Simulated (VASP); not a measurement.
# Li (I4/mmm) in VASP: single point with PBEsol

Aim: the single point of Li with PBEsol.

Program: VASP 6.6.1. These are calculated values, not measurements. Logs are shortened: lines on timing, memory, paths and dates and some standing lists are left out, and cuts for length are marked.

## 1. The cell of the first run

The structure is tetragonal, space group I4/mmm (No. 139). The conventional cell has a = 5.199 Å, b = 5.199 Å, c = 11.120 Å, α = 90.00°, β = 90.00°, γ = 90.00°.

## 2. Single point, PBEsol

The input, INCAR:

```
SYSTEM = Li
ALGO = Normal
EDIFF = 1E-6
ENCUT = 520
GGA = PS
ISIF = 2
ISMEAR = -1
LASPH = .True.
LCHARG = .True.
LELF = .True.
LREAL = .False.
LVHAR = .True.
LWAVE = .False.
NBANDS = 8
NELM = 100
PREC = Accurate
SIGMA = 0.05
```

The input, KPOINTS:

```
k-points
0
Gamma
  6 6 6
  0 0 0
```

The input, POSCAR:

```
Li
1.0
   -2.5993260000      2.5993260000      5.5599290000
    2.5993260000     -2.5993260000      5.5599290000
    2.5993260000      2.5993260000     -5.5599290000
Li
1
Direct
    0.0000000000      0.0000000000      0.0000000000
```

Potentials or basis: VASP PAW PBE potentials, release 64 (Li_sv).

Launch:

```bash
$ cat potpaw_PBE.64/Li_sv/POTCAR > POTCAR
$ mpirun -np 1 vasp_std > vasp.out
```

OUTCAR:

```text
SYSTEM = Li
   EDIFF = 1E-6
   ENCUT = 520
   GGA = PS
   ISIF = 2
   ISMEAR = -1
   LASPH = .True.
   LREAL = .False.
   NELM = 100
   PREC = Accurate

 ion  position               nearest neighbor table
   1  0.000  0.000  0.000-

  LATTYP: Found a body centered tetragonal cell.
 ALAT       =     5.1986520000
 C/A-ratio  =     2.1389887225

  Lattice vectors:

 A1 = (  -2.5993260000,   2.5993260000,   5.5599290000)
 A2 = (   2.5993260000,  -2.5993260000,   5.5599290000)
 A3 = (   2.5993260000,   2.5993260000,  -5.5599290000)

Analysis of symmetry for initial positions (statically):
=====================================================================
 Subroutine PRICEL returns:
 Original cell was already a primitive cell.

 Routine SETGRP: Setting up the symmetry group for a
 body centered tetragonal supercell.

 Subroutine GETGRP returns: Found 16 space group operations
 (whereof 16 operations were pure point group operations)
 out of a pool of 16 trial point group operations.

The static configuration has the point symmetry D_4h.

Analysis of symmetry for dynamics (positions and initial velocities):
=====================================================================
 Subroutine PRICEL returns:
 Original cell was already a primitive cell.

 Routine SETGRP: Setting up the symmetry group for a
 body centered tetragonal supercell.

 Subroutine GETGRP returns: Found 16 space group operations
 (whereof 16 operations were pure point group operations)
 out of a pool of 16 trial point group operations.

The dynamic configuration has the point symmetry D_4h.

 Subroutine INISYM returns: Found 16 space group operations
 (whereof 16 operations are pure point group operations),
 and found     1 'primitive' translations

----------------------------------------------------------------------------------------

                                     Primitive cell

  volume of cell :     150.2625

  direct lattice vectors                    reciprocal lattice vectors
    -2.599326000  2.599326000  5.559929000     0.000000000  0.192357557  0.089929206
     2.599326000 -2.599326000  5.559929000     0.192357557  0.000000000  0.089929206
     2.599326000  2.599326000 -5.559929000     0.192357557  0.192357557  0.000000000

  length of vectors
     6.665268321  6.665268321  6.665268321     0.212340980  0.212340980  0.272034666

  position of ions in fractional coordinates (direct lattice)
     0.000000000  0.000000000  0.000000000

  ion indices of the primitive-cell ions
   primitive index   ion index
[... 69 lines left out ...]
   LSORBIT =      F    spin-orbit coupling
   LASPH  =      T    aspherical Exc in radial PAW
   ENCUT  =  520.0 eV  38.22 Ry    6.18 a.u.  12.39 12.39 12.39*2*pi/ulx,y,z
   NELM   =    100;   NELMIN=  2; NELMDL= -5     # of ELM steps
   EDIFF  = 0.1E-05   stopping-criterion for ELM
   LREAL  =      F    real-space projection
[... 7 lines left out ...]
   TEBEG  =    0.0;   TEEND  =   0.0 temperature during run
   PSTRESS=    0.0 pullay stress
   NELECT =       3.0000    total number of electrons
   NUPDOWN=      -1.0000    fix difference up-down
   EMIN   =  10.00;   EMAX   =-10.00  energy-range for DOS
   EFERMI =   0.00;   METHOD = LEGACY
   ISMEAR =    -1;   SIGMA  =   0.05  broadening in eV -4-tet -1-fermi 0-gaus
   EFERMI_NEDOS =   21; number of points for ismear=-14 and -15
   IALGO  =     38    algorithm
   IMIX   =      4    mixing-type and parameters
     AMIX     =   0.40;   BMIX     =  1.00
     AMIX_MAG =   1.60;   BMIX_MAG =  1.00
  volume/ion in A,a.u.               =     150.26      1014.02
  Fermi-wavevector in a.u.,A,eV,Ry     =   0.444118  0.839261  2.683623  0.197241
  Thomas-Fermi vector in A             =   1.421029
   LORBIT       =      0    0 simple, 1 ext, 2 COOP (PROOUT), +10 PAW based schemes
   GGA     = PS    functional components
   LHFCALC =     F    Hartree Fock is set to
   AEXX    =    0.0000 exact exchange contribution
   IVDW    =     0    specifies the selected vdW correction
   LEPSILON=     F    determine dielectric tensor
   LRPA    =     F    only Hartree local field effects (RPA)
 non-spin polarized calculation
  energy-cutoff  :      520.00
  volume of cell :      150.26
 maximum number of plane-waves:      4074
 NGX is ok and might be reduce to    50

 number of electron       3.0000000 magnetization

 Free energy of the ion-electron system (eV)
  ---------------------------------------------------
  ext. energy  EPLUGINS =         0.00000000
  ---------------------------------------------------
  free energy    TOTEN  =        -0.55830262 eV

  energy without entropy =       -0.55017943  energy(sigma->0) =       -0.55424102

 E-fermi :  -2.0778     XC(G=0):  -3.4887

 val. band max:       -2.1834783261   @ k =   0.5000   0.5000   0.3333
 cond. band min:      -2.0640990681   @ k =  -0.3333   0.3333   0.0000
 fundamental gap:      0.1193792580
 Fermi energy:        -2.0777837645

 k-point     1 :       0.0000    0.0000    0.0000
  band No.  band energies     occupation
      1     -50.9336      2.00000
      2      -3.1617      2.00000
      3       0.6544      0.00000
      4       1.5777      0.00000
      5       1.5778      0.00000
      6       2.0603      0.00000
      7       3.3746      0.00000
      8       3.6986      0.00000
[... 243 lines left out ...]
 k-point    24 :      -0.1667   -0.3333    0.1667
  band No.  band energies     occupation
      1     -50.9336      2.00000
      2      -2.7737      2.00000
      3      -0.4352      0.00000
      4       0.5211      0.00000
      5       1.4899      0.00000
      6       2.8430      0.00000
      7       3.2373      0.00000
      8       3.9049      0.00000

 [... further k-points ...]

------------------------ aborting loop because EDIFF is reached ----------------------------------------

  FORCE on cell =-STRESS in cart. coord.  units (eV):
  Direction    XX          YY          ZZ          XY          YZ          ZX
  --------------------------------------------------------------------------------------
  -------------------------------------------------------------------------------------
  Total       -0.8794712     -0.8794712     -0.4309623      0.0000000     -0.0000000      0.0000000
  in kB       -9.3773789     -9.3773789     -4.5951441      0.0000000     -0.0000000      0.0000000
  external PRESSURE =      -7.7833006 kB  Pullay stress =       0.0000000 kB

 VOLUME and BASIS-vectors are now :
 -----------------------------------------------------------------------------
  energy-cutoff  :      520.00
  volume of cell :      150.26
      direct lattice vectors                 reciprocal lattice vectors
    -2.599326000  2.599326000  5.559929000     0.000000000  0.192357557  0.089929206
     2.599326000 -2.599326000  5.559929000     0.192357557  0.000000000  0.089929206
     2.599326000  2.599326000 -5.559929000     0.192357557  0.192357557  0.000000000

 POSITION                                       TOTAL-FORCE (eV/Angst)
 -----------------------------------------------------------------------------------
      0.00000      0.00000      0.00000         0.000000     -0.000000      0.000000
 -----------------------------------------------------------------------------------
    total drift:                                0.000000      0.000000     -0.000000

  FREE ENERGIE OF THE ION-ELECTRON SYSTEM (eV)
  ---------------------------------------------------
  free  energy   TOTEN  =        -0.5583026163 eV

  energy  without entropy=       -0.5501794299  energy(sigma->0) =       -0.55424102
```

OSZICAR:

```text
N       E                     dE             d eps       ncg     rms          rms(c)
DAV:   1     0.195835060368E+01    0.19584E+01   -0.64771E+02   480   0.218E+02
DAV:   2    -0.371248312169E+00   -0.23296E+01   -0.23241E+01   680   0.375E+01
DAV:   3    -0.537599788904E+00   -0.16635E+00   -0.16593E+00   648   0.638E+00
DAV:   4    -0.543590823973E+00   -0.59910E-02   -0.59884E-02   704   0.128E+00
DAV:   5    -0.543766210077E+00   -0.17539E-03   -0.17538E-03   640   0.169E-01    0.701E-01
DAV:   6    -0.549147403087E+00   -0.53812E-02   -0.30892E-03   528   0.230E-01    0.441E-01
DAV:   7    -0.556624121128E+00   -0.74767E-02   -0.10270E-02   536   0.442E-01    0.123E-01
DAV:   8    -0.558157297728E+00   -0.15332E-02   -0.21385E-03   752   0.305E-01    0.268E-02
DAV:   9    -0.558294867635E+00   -0.13757E-03   -0.18893E-04   608   0.515E-02    0.839E-03
DAV:  10    -0.558300799016E+00   -0.59314E-05   -0.13457E-05   728   0.188E-02    0.941E-03
DAV:  11    -0.558302223449E+00   -0.14244E-05   -0.36992E-06   680   0.899E-03    0.140E-03
DAV:  12    -0.558302616274E+00   -0.39282E-06   -0.29524E-07   520   0.326E-03
   1 F= -.55830262E+00 E0= -.55424102E+00  d E =-.812319E-02
```

Wall time 38 s (1 thread of Intel Xeon (Emerald Rapids), shared host); peak memory 0.32 GiB.

What came out:

```
Free energy            : -0.5583 eV
Band gap on the k mesh : zero (an odd number of electrons rules out a gap without spin polarisation)
```

Levels at points of the mesh, in eV from the Fermi level:
```csv
k point,band 1,band 2,band 3,band 4,band 5,band 6,band 7
"(0.00, 0.00, 0.00)",-48.86,-1.08,2.73,3.66,3.66,4.14,5.45
"(0.50, 0.00, 0.00)",-48.86,0.21,0.65,2.36,3.52,3.94,6.16
"(0.50, 0.50, 0.00)",-48.86,1.22,1.30,1.81,2.66,3.12,3.73
"(0.50, 0.50, 0.50)",-48.86,-0.36,0.56,3.33,3.33,4.73,4.79
```

Caveat: the cutoff is under 1.25 times the usual one of these potentials, so pressure, stress and relaxed cells hold a basis-set (Pulay) error; the nearest neighbours stand farther apart than a usual bond; the PAW data sets were made with another functional, which shifts forces and pressure a little.

The gap in the log of VASP goes by the Fermi energy; the results here count the filled bands.